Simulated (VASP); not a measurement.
A run of VASP 6.6.1 is set up as follows.

INCAR

```
SYSTEM = SiB5
PREC     = Accurate       ! precision mode
ENCUT    = 500            ! plane-wave cutoff, eV
EDIFF    = 1E-7           ! SCF threshold, eV
ISMEAR   = 0              ! smearing method
SIGMA    = 0.1            ! smearing width, eV
LREAL    = .FALSE.        ! projectors in reciprocal space
LASPH    = .TRUE.         ! aspherical terms in the spheres
NELM     = 120            ! most SCF steps
ALGO     = Normal         ! electronic algorithm
ISIF     = 3              ! what is computed and relaxed
LWAVE    = .FALSE.        ! write WAVECAR
LCHARG   = .FALSE.        ! write CHGCAR
GGA      = PE             ! functional
IBRION   = 2              ! ionic algorithm
NSW      = 90             ! ionic steps
EDIFFG   = -0.04          ! ionic threshold
GGA_COMPAT= .FALSE.      
NELMIN   = 4
```

KPOINTS

```
Automatic mesh
0
G
  6 6 2
  0 0 0
```

POSCAR

```
SiB5
1.0
    2.5117132800      0.0000000000      0.0000000000
   -1.2558566400      2.1752075100      0.0000000000
    0.0000000000      0.0000000000     12.5584411900
Si B
1 5
Direct
    0.6666666700      0.3333333300      0.0000000000
    0.0000000000      0.0000000000      0.8411920100
    0.6666666700      0.3333333300      0.6684820100
    0.0000000000      0.0000000000      0.5000000000
    0.6666666700      0.3333333300      0.3315179900
    0.0000000000      0.0000000000      0.1588079900
```

Potentials or basis: VASP PAW PBE potentials, release 64 (Si, B).

The run is started by

```sh
$ cat potpaw_PBE.64/Si/POTCAR potpaw_PBE.64/B/POTCAR > POTCAR
$ mpirun -np 1 vasp_std > vasp.out
```

Q: Estimate the band gap on the k mesh.

A: Zero (an odd number of electrons rules out a gap without spin polarisation).

Q: Predict the relaxed volume.

A: 7.84 Å³/atom.

Q: What does it give for the space group after relaxing (to 0.1 Å)?

A: P-6m2 (No. 187).

Q: Estimate the relaxed cell.

A: a = 2.901 Å, b = 2.901 Å, c = 6.450 Å, α = 90.00°, β = 90.00°, γ = 120.00°.

Stress tensor (GPa, compression positive):
```
-0.25  0.00  0.00
 0.00 -0.25  0.00
 0.00  0.00 -0.08
```

Caveat: the k points lie up to 0.49 Å⁻¹ apart in the final cell, too coarse for converged energies and pressures of a metal; the volume moved by over 15 % at a fixed basis, so the end points are rough; an odd number of electrons without spin polarisation forces a metal; a magnetic or distorted state may lie lower.

The PBE cell relaxation behind this (6 atoms in its input) needed 5.7 min on one MPI rank of Intel Xeon 8481C. The host was shared, so the time is rough.
